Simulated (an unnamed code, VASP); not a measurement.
## One calculation of CrCdB3, two programs

The input INCAR:

```
SYSTEM = CrCdB3
PREC = Accurate
ENCUT = 600
EDIFF = 1E-7
ISMEAR = 0
SIGMA = 0.1
LREAL = .False.
LASPH = .True.
NELM = 100
ALGO = Normal
ISIF = 3
LWAVE = .False.
LCHARG = .False.
GGA = PE
IBRION = 2
NSW = 100
EDIFFG = -0.01
```

The input KPOINTS:

```
Automatic mesh
0
Gamma
  12 12 6
  0 0 0
```

The input POSCAR:

```
CrCdB3
1.0
    2.9735216282      0.0000000000      0.0000000000
    0.0000000000      2.9735216282      0.0000000000
    0.0000000000      0.0000000000      6.5238838359
Cr Cd B
1 1 3
Direct
    0.5000000000      0.5000000000      0.5925317219
    0.0000000000      0.0000000000      0.8887715813
    0.5000000000      0.5000000000      0.2478312362
    0.0000000000      0.5000000000      0.3654327303
    0.5000000000      0.0000000000      0.3654327303
```

Input for the unnamed code:

```yaml
crystal:
  lattice:
    - [2.9735216282, 0.0, 0.0]
    - [0.0, 2.9735216282, 0.0]
    - [0.0, 0.0, 6.5238838359]
  atoms:
    - { symbol: Cr, position: [0.5, 0.5, 0.5925317219] }
    - { symbol: Cd, position: [0.0, 0.0, 0.8887715813] }
    - { symbol: B, position: [0.5, 0.5, 0.2478312362] }
    - { symbol: B, position: [0.0, 0.5, 0.3654327303] }
    - { symbol: B, position: [0.5, 0.0, 0.3654327303] }
basis:
  ecutwfc: 420
kpoints:
  mp_grid: { grid: [12, 12, 6] }
hamiltonian:
  xc: pbe
scf:
  occupations: { method: gaussian, width: 0.1 }
output:
  forces: true
  stress: true
  eigenvalues: true
  write_density: true
  write_potential: true
  elf: true
  volumetric_format: npy
relax:
  adjacent_minimum: "off"
  f_tol: 0.01
  max_steps: 80
  cell: { stress_tol: 0.05 }
```

Alike in both runs: task relaxation of cell and atoms; functional PBE; k mesh 12 × 12 × 6; occupations gaussian, width 0.1 eV; no spin polarisation.

|  | VASP | unnamed code |
| --- | --- | --- |
| version | VASP 6.6.1 | unnamed code |
| potentials or method | VASP PAW PBE potentials, release 64 (Cr_pv, Cd, B) | scalar-relativistic, plane waves, PAW |
| plane-wave cutoff (eV) | 600 | 420 |
| valence electrons in the cell | 33 | 43 |

|  | VASP | unnamed code | unnamed code less VASP |
| --- | --- | --- | --- |
| gap on the k mesh at the Fermi level, each at its own relaxed structure (eV) | none | none | - |
| relaxed volume (Å³/atom) | 11.62 | 11.60 | -0.019 |
| relaxed length of the cell vector where the two differ most in proportion (Å) | 6.587 | 6.576 | -0.0114 |

A gap of «none» marks a metal or a gap that the smearing closes. VASP's potentials hold 33 valence electrons a cell and the unnamed code's 43, so a difference there can come from the potentials and not from the codes.

Cost of the runs:

- unnamed code: 132 s of wall time on 1 thread of an Arm Neoverse V1, started by `dft run input.yaml --threads 1 --pin off --max-ram 2560MiB --backend cpu --events-out ev --progress --plain --runs-dir out`.

Each run was timed once on a shared host, so it is rough. The unnamed code's time covers its whole relaxation, of 7 steps. The unnamed code was a development build. These times show the scale of the cost.
